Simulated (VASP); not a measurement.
# LiTi2H2 in VASP: a series of runs

The runs below take LiTi2H2 through single point, with PBEsol.

Program: VASP 6.6.1. These are calculated values, not measurements. Logs are shortened: lines on timing, memory, paths and dates and some standing lists are left out, and cuts for length are marked.

### 1 The cell of the first run

The cell holds a slab with vacuum, 5 atoms: a = 2.955 Å, b = 2.955 Å, c = 18.619 Å, α = 90.00°, β = 90.00°, γ = 120.00°.

### 2 Single point, PBEsol

INCAR

```
ALGO = Normal ; DIPOL = 0.5 0.5 0.465
EDIFF = 1E-6 ; ENCUT = 650
GGA = PS ; GGA_COMPAT = F
IDIPOL = 3 ; ISIF = 2
ISMEAR = -1 ; LASPH = T
LCHARG = F ; LDIPOL = T
LREAL = F ; LWAVE = F
NBANDS = 22 ; NELM = 120
NELMDL = -8 ; PREC = Accurate
SIGMA = 0.1
```

KPOINTS

```
k-points
0
Gamma
  7 7 1
```

POSCAR

```
LiTi2H2
1.0
    2.9552780000      0.0000000000      0.0000000000
   -1.4776390000      2.5593458232      0.0000000000
    0.0000000000      0.0000000000     18.6194615740
Ti H Li
2 2 1
Direct
    0.0000000000      0.0000000000      0.3115020258
    0.6666666667      0.3333333333      0.4410962342
    0.3333333333      0.6666666667      0.3762991300
    0.0000000000      0.0000000000      0.5058933384
    0.0000000000      0.0000000000      0.6884979742
```

Potentials or basis: VASP PAW PBE potentials, release 64 (Ti_sv, H, Li_sv).

Command:

```bash
$ cat potpaw_PBE.64/Ti_sv/POTCAR potpaw_PBE.64/H/POTCAR potpaw_PBE.64/Li_sv/POTCAR > POTCAR
$ mpirun -np 1 vasp_std > vasp.out
```

OUTCAR:

```text
EDIFF = 1E-6
   ENCUT = 650
   GGA = PS
   ISIF = 2
   ISMEAR = -1
   LASPH = T
   LREAL = F
   NELM = 120
   NELMDL = -8
   PREC = Accurate

 ion  position               nearest neighbor table
   1  0.000  0.000  0.312-
   2  0.667  0.333  0.441-
   3  0.333  0.667  0.376-
   4  0.000  0.000  0.506-
   5  0.000  0.000  0.688-

  LATTYP: Found a hexagonal cell.
 ALAT       =     2.9552780000
 C/A-ratio  =     6.3004094958

  Lattice vectors:

 A1 = (   2.9552780000,   0.0000000000,   0.0000000000)
 A2 = (  -1.4776390000,   2.5593458232,   0.0000000000)
 A3 = (   0.0000000000,   0.0000000000,  18.6194615740)

Analysis of symmetry for initial positions (statically):
=====================================================================
 Subroutine PRICEL returns:
 Original cell was already a primitive cell.

 Routine SETGRP: Setting up the symmetry group for a
 hexagonal supercell.

 Subroutine GETGRP returns: Found  6 space group operations
 (whereof  6 operations were pure point group operations)
 out of a pool of 24 trial point group operations.

The static configuration has the point symmetry C_3v.

Analysis of symmetry for dynamics (positions and initial velocities):
=====================================================================
 Subroutine PRICEL returns:
 Original cell was already a primitive cell.

 Routine SETGRP: Setting up the symmetry group for a
 hexagonal supercell.

 Subroutine GETGRP returns: Found  6 space group operations
 (whereof  6 operations were pure point group operations)
 out of a pool of 24 trial point group operations.

The dynamic configuration has the point symmetry C_3v.

 Subroutine INISYM returns: Found  6 space group operations
 (whereof  6 operations are pure point group operations),
 and found     1 'primitive' translations

----------------------------------------------------------------------------------------

                                     Primitive cell

  volume of cell :     140.8298

  direct lattice vectors                    reciprocal lattice vectors
     2.955278000  0.000000000  0.000000000     0.338377642  0.195362422  0.000000000
    -1.477639000  2.559345823  0.000000000     0.000000000  0.390724845  0.000000000
     0.000000000  0.000000000 18.619461574     0.000000000  0.000000000  0.053707246

  length of vectors
     2.955278000  2.955278000 18.619461574     0.390724845  0.390724845  0.053707246

  position of ions in fractional coordinates (direct lattice)
     0.000000000  0.000000000  0.311502026
     0.666666667  0.333333333  0.441096234
     0.333333333  0.666666667  0.376299130
     0.000000000  0.000000000  0.505893338
     0.000000000  0.000000000  0.688497974

  ion indices of the primitive-cell ions
   primitive index   ion index
                 1           1
                 2           2
                 3           3
                 4           4
                 5           5

----------------------------------------------------------------------------------------

 KPOINTS: k-points

Automatic generation of k-mesh.
 Grid dimensions read from file:
 generate k-points for:    7    7    1

 Generating k-lattice:

  Cartesian coordinates                     Fractional coordinates (reciprocal lattice)
     0.048339663  0.027908917  0.000000000     0.142857143  0.000000000  0.000000000
     0.000000000  0.055817835  0.000000000     0.000000000  0.142857143  0.000000000
     0.000000000  0.000000000  0.053707246     0.000000000  0.000000000  1.000000000

  Length of vectors
     0.055817835  0.055817835  0.053707246

  Shift w.r.t. Gamma in fractional coordinates (k-lattice)
     0.000000000  0.000000000  0.000000000

 Subroutine IBZKPT returns following result:
 ===========================================

 Found      8 irreducible k-points:

 Following reciprocal coordinates:
            Coordinates               Weight
  0.000000  0.000000  0.000000      1.000000
  0.142857  0.000000  0.000000      6.000000
  0.285714  0.000000  0.000000      6.000000
  0.428571  0.000000  0.000000      6.000000
  0.142857  0.142857  0.000000      6.000000
  0.285714  0.142857  0.000000     12.000000
  0.428571  0.142857  0.000000      6.000000
  0.285714  0.285714  0.000000      6.000000
   k-points           NKPTS =      8   k-points in BZ     NKDIM =      8   number of bands    NBANDS=     22
   number of dos      NEDOS =    301   number of ions     NIONS =      5
   total plane-waves  NPLWV = 125440
   dimension x,y,z NGX =    28 NGY =   28 NGZ =  160
   dimension x,y,z NGXF=    56 NGYF=   56 NGZF=  320
   ions per type =               2   2   1
   NGX,Y,Z   is equivalent  to a cutoff of  15.75, 15.75, 14.29 a.u.
   NGXF,Y,Z  is equivalent  to a cutoff of  31.50, 31.50, 28.57 a.u.
 SYSTEM =  unknown system
   PREC   = accura    normal or accurate (medium, high low for compatibility)
   ISTART =      0    job   : 0-new  1-cont  2-samecut
   ICHARG =      2    charge: 1-file 2-atom 10-const
   ISPIN  =      1    spin polarized calculation?
   LNONCOLLINEAR =      F non collinear calculations
   LSORBIT =      F    spin-orbit coupling
   LASPH  =      T    aspherical Exc in radial PAW
   ENCUT  =  650.0 eV  47.77 Ry    6.91 a.u.   6.14  6.14 38.71*2*pi/ulx,y,z
   NELM   =    120;   NELMIN=  2; NELMDL= -8     # of ELM steps
   EDIFF  = 0.1E-05   stopping-criterion for ELM
   LREAL  =      F    real-space projection
   EDIFFG = 0.1E-04   stopping-criterion for IOM
   NSW    =      0    number of steps for IOM
   IBRION =     -1    ionic relax: 0-MD 1-quasi-New 2-CG
   NFREE  =      0    steps in history (QN), initial steepest desc. (CG)
   ISIF   =      2    stress and relaxation
   ISYM   =      2    0-nonsym 1-usesym 2-fastsym
   POTIM  = 0.5000    time-step for ionic-motion
   TEBEG  =    0.0;   TEEND  =   0.0 temperature during run
   PSTRESS=    0.0 pullay stress
   NELECT =      29.0000    total number of electrons
   NUPDOWN=      -1.0000    fix difference up-down
   EMIN   =  10.00;   EMAX   =-10.00  energy-range for DOS
   EFERMI =   0.00;   METHOD = LEGACY
   ISMEAR =    -1;   SIGMA  =   0.10  broadening in eV -4-tet -1-fermi 0-gaus
   EFERMI_NEDOS =   21; number of points for ismear=-14 and -15
   IALGO  =     38    algorithm
   IMIX   =      4    mixing-type and parameters
     AMIX     =   0.40;   BMIX     =  1.00
     AMIX_MAG =   1.60;   BMIX_MAG =  1.00
  volume/ion in A,a.u.               =      28.17       190.07
  Fermi-wavevector in a.u.,A,eV,Ry     =   0.966739  1.826872 12.715798  0.934585
  Thomas-Fermi vector in A             =   2.096566
   LORBIT       =      0    0 simple, 1 ext, 2 COOP (PROOUT), +10 PAW based schemes
   GGA     = PS    functional components
   LHFCALC =     F    Hartree Fock is set to
   AEXX    =    0.0000 exact exchange contribution
   IVDW    =     0    specifies the selected vdW correction
   LEPSILON=     F    determine dielectric tensor
   LRPA    =     F    only Hartree local field effects (RPA)
 non-spin polarized calculation
  energy-cutoff  :      650.00
  volume of cell :      140.83
 maximum number of plane-waves:      5336
 NGX is ok and might be reduce to    28

 dipolmoment           0.000000      0.000000      0.040410 electrons x Angstroem

 number of electron      29.0000000 magnetization

 dipolmoment           0.000000      0.000000     -0.040925 electrons x Angstroem

 Free energy of the ion-electron system (eV)
  ---------------------------------------------------
  ext. energy  EPLUGINS =         0.00000000
  ---------------------------------------------------
  free energy    TOTEN  =       -24.58563255 eV

  energy without entropy =      -24.36618429  energy(sigma->0) =      -24.47590842

 E-fermi :   0.1551     XC(G=0):  -5.5572

 val. band max:        0.1517846047   @ k =   0.2857   0.1429   0.0000
 cond. band min:       0.1567435872   @ k =   0.4286   0.1429   0.0000
 fundamental gap:      0.0049589825
 Fermi energy:         0.1551153191

 k-point     1 :       0.0000    0.0000    0.0000
  band No.  band energies     occupation
      1     -56.6260      2.00000
      2     -56.5687      2.00000
      3     -46.5240      2.00000
      4     -33.1781      2.00000
      5     -32.8689      2.00000
      6     -32.7035      2.00000
[... 14 lines left out ...]
     21       2.0830      0.00000
     22       2.0830      0.00000

 k-point     2 :       0.1429    0.0000    0.0000
  band No.  band energies     occupation
      1     -56.6108      2.00000
      2     -56.5580      2.00000
      3     -46.5205      2.00000
      4     -33.1544      2.00000
      5     -32.8829      2.00000
      6     -32.7781      2.00000
[... 14 lines left out ...]
     21       1.9609      0.00000
     22       2.0054      0.00000

 k-point     3 :       0.2857    0.0000    0.0000
  band No.  band energies     occupation
      1     -56.5755      2.00000
      2     -56.5347      2.00000
      3     -46.5128      2.00000
      4     -33.1121      2.00000
      5     -33.0108      2.00000
      6     -32.9109      2.00000
[... 14 lines left out ...]
     21       2.3992      0.00000
     22       2.7803      0.00000

 k-point     4 :       0.4286    0.0000    0.0000
  band No.  band energies     occupation
      1     -56.5453      2.00000
      2     -56.5177      2.00000
      3     -46.5066      2.00000
      4     -33.1756      2.00000
      5     -33.1257      2.00000
      6     -32.9586      2.00000
[... 14 lines left out ...]
     21       3.1626      0.00000
     22       3.2613      0.00000

 k-point     5 :       0.1429    0.1429    0.0000
  band No.  band energies     occupation
      1     -56.5855      2.00000
      2     -56.5411      2.00000
      3     -46.5149      2.00000
      4     -33.1191      2.00000
      5     -32.9493      2.00000
      6     -32.8754      2.00000
[... 14 lines left out ...]
     21       2.2698      0.00000
     22       2.3802      0.00000

 k-point     6 :       0.2857    0.1429    0.0000
  band No.  band energies     occupation
      1     -56.5524      2.00000
      2     -56.5212      2.00000
      3     -46.5080      2.00000
      4     -33.1189      2.00000
      5     -33.0707      2.00000
      6     -32.9600      2.00000
[... 14 lines left out ...]
     21       3.0822      0.00000
     22       3.3045      0.00000

 k-point     7 :       0.4286    0.1429    0.0000
  band No.  band energies     occupation
      1     -56.5365      2.00000
      2     -56.5134      2.00000
      3     -46.5049      2.00000
      4     -33.1666      2.00000
      5     -33.1159      2.00000
      6     -32.9431      2.00000
[... 14 lines left out ...]
     21       3.3780      0.00000
     22       4.1201      0.00000

 k-point     8 :       0.2857    0.2857    0.0000
  band No.  band energies     occupation
      1     -56.5324      2.00000
      2     -56.5116      2.00000
      3     -46.5041      2.00000
      4     -33.1074      2.00000
      5     -33.0644      2.00000
      6     -32.9991      2.00000
[... 14 lines left out ...]
     21       3.6285      0.00000
     22       4.1126      0.00000

------------------------ aborting loop because EDIFF is reached ----------------------------------------

 vacuum level on the upper side and lower side of the slab       (xc-potential included)        -1.092        -0.027

  FORCE on cell =-STRESS in cart. coord.  units (eV):
  Direction    XX          YY          ZZ          XY          YZ          ZX
  --------------------------------------------------------------------------------------
  -------------------------------------------------------------------------------------
  Total       -2.9689013     -2.9689013     -2.3443502      0.0000000      0.0000000      0.0000000
  in kB      -33.7762870    -33.7762870    -26.6709597      0.0000000      0.0000000      0.0000000
  external PRESSURE =     -31.4078446 kB  Pullay stress =       0.0000000 kB

 VOLUME and BASIS-vectors are now :
 -----------------------------------------------------------------------------
  energy-cutoff  :      650.00
  volume of cell :      140.83
      direct lattice vectors                 reciprocal lattice vectors
     2.955278000  0.000000000  0.000000000     0.338377642  0.195362422  0.000000000
    -1.477639000  2.559345823  0.000000000     0.000000000  0.390724845  0.000000000
     0.000000000  0.000000000 18.619461574     0.000000000  0.000000000  0.053707246

 POSITION                                       TOTAL-FORCE (eV/Angst)
 -----------------------------------------------------------------------------------
      0.00000      0.00000      5.80000        -0.000000      0.000000      0.229879
      1.47764      0.85312      8.21297         0.000000     -0.000000      0.476793
     -0.00000      1.70623      7.00649        -0.000000      0.000000      0.191631
      0.00000      0.00000      9.41946        -0.000000      0.000000     -0.777316
      0.00000      0.00000     12.81946        -0.000000      0.000000     -0.120987
 -----------------------------------------------------------------------------------
    total drift:                               -0.000000      0.000000      0.000237

  FREE ENERGIE OF THE ION-ELECTRON SYSTEM (eV)
  ---------------------------------------------------
  free  energy   TOTEN  =       -24.5856325518 eV

  energy  without entropy=      -24.3661842904  energy(sigma->0) =      -24.47590842

 vacuum level on the upper side and lower side of the slab         3.074         4.184
```

It took 76 s on 1 thread of Intel Xeon 8481C, shared host; peak memory 0.36 GiB.

Results:

```yaml
Free_energy: -24.5856 eV
Largest_force: 0.777 eV/Å
Band_gap_on_the_k_mesh: zero (an odd number of electrons rules out a gap without spin polarisation)
```

Forces in eV/Å, atoms in the order of the input:
```
Ti   0.000  0.000  0.230
Ti   0.000  0.000  0.477
H    0.000  0.000  0.192
H    0.000  0.000 -0.777
Li   0.000  0.000 -0.121
```

Levels at points of the mesh, in eV from the Fermi level:
| k point | band 10 | band 11 | band 12 | band 13 | band 14 | band 15 | band 16 | band 17 | band 18 | band 19 |
| --- | --- | --- | --- | --- | --- | --- | --- | --- | --- | --- |
| (0.00, 0.00, 0.00) | -8.34 | -5.46 | -2.61 | -1.98 | -0.50 | 0.06 | 0.48 | 0.48 | 0.76 | 0.80 |

Caveat: the PAW data sets were made with another functional, which shifts forces and pressure a little.

(Continued in part 2 of 2.)
